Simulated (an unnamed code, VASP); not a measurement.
# MnGa3: VASP beside the unnamed code

Contents of INCAR:

```
  ALGO = Fast
  EDIFF = 1E-6
  ENCUT = 520
  GGA = PE
  ISIF = 2
  ISMEAR = 0
  ISPIN = 2
  LASPH = True
  LCHARG = False
  LMAXMIX = 4
  LORBIT = 11
  LREAL = False
  LWAVE = False
  MAGMOM = 0 0 0 5
  NBANDS = 38
  NELM = 150
  PREC = Accurate
  SIGMA = 0.1
```

KPOINTS

```
k-points
0
Gamma
  12 12 12
```

Contents of POSCAR:

```
MnGa3
1.0
    0.0000000000      3.2467030344      3.2467030344
    3.2467030344      0.0000000000      3.2467030344
    3.2467030344      3.2467030344      0.0000000000
Ga Mn
3 1
Direct
    0.2500000000      0.2500000000      0.2500000000
    0.7500000000      0.7500000000      0.7500000000
    0.5000000000      0.5000000000      0.5000000000
    0.0000000000      0.0000000000      0.0000000000
```

Input for the unnamed code:

```yaml
crystal:
  lattice:
    - [0.0, 3.2467030344, 3.2467030344]
    - [3.2467030344, 0.0, 3.2467030344]
    - [3.2467030344, 3.2467030344, 0.0]
  atoms:
    - { symbol: Ga, position: [0.25, 0.25, 0.25] }
    - { symbol: Ga, position: [0.75, 0.75, 0.75] }
    - { symbol: Ga, position: [0.5, 0.5, 0.5] }
    - { symbol: Mn, position: [0.0, 0.0, 0.0], spin: 5.0 }
basis:
  ecutwfc: 420
kpoints:
  mp_grid: { grid: [12, 12, 12] }
hamiltonian:
  xc: pbe
scf:
  occupations: { method: gaussian, width: 0.1 }
  lower_state_search: "off"
output:
  forces: true
  stress: true
  eigenvalues: true
  populations: true
magnetization:
  spin_polarized: true
```

Alike in both runs: task single point; functional PBE; k mesh 12 × 12 × 12; occupations gaussian, width 0.1 eV; collinear spin.

```csv
,VASP,unnamed code
version,VASP 6.6.1,unnamed code
potentials or method,"VASP PAW PBE potentials, release 64 (Ga_d, Mn_pv)","scalar-relativistic, plane waves, PAW"
plane-wave cutoff (eV),520,420
valence electrons in the cell,52,54
```

```csv
,VASP,unnamed code,unnamed code less VASP
gap on the k mesh at the Fermi level (eV),none,none,-
pressure (GPa),0.1,0.0,-0.08
net moment per atom (μB),0.94,0.94,+0.001
size of the moment on the site where the two differ most (μB),3.62,3.67,+0.049
```

Site moments also hang on the region over which each program counts them. A gap of «none» marks a metal or a gap that the smearing closes. VASP's potentials hold 52 valence electrons a cell and the unnamed code's 54, so a difference there can come from the potentials and not from the codes.

Cost of the runs:

- unnamed code: 23 s of wall time on 1 thread of an Intel Xeon Platinum 8488C (Sapphire Rapids), started by `dft run input.yaml --threads 1 --pin off --max-ram 2560MiB --backend cpu --events-out ev --progress --plain --runs-dir out`.

Each run was timed once on a host shared with other jobs, which can slow it. A time includes anything else that the run computed. The unnamed code was a development build. These times show the scale of the cost.
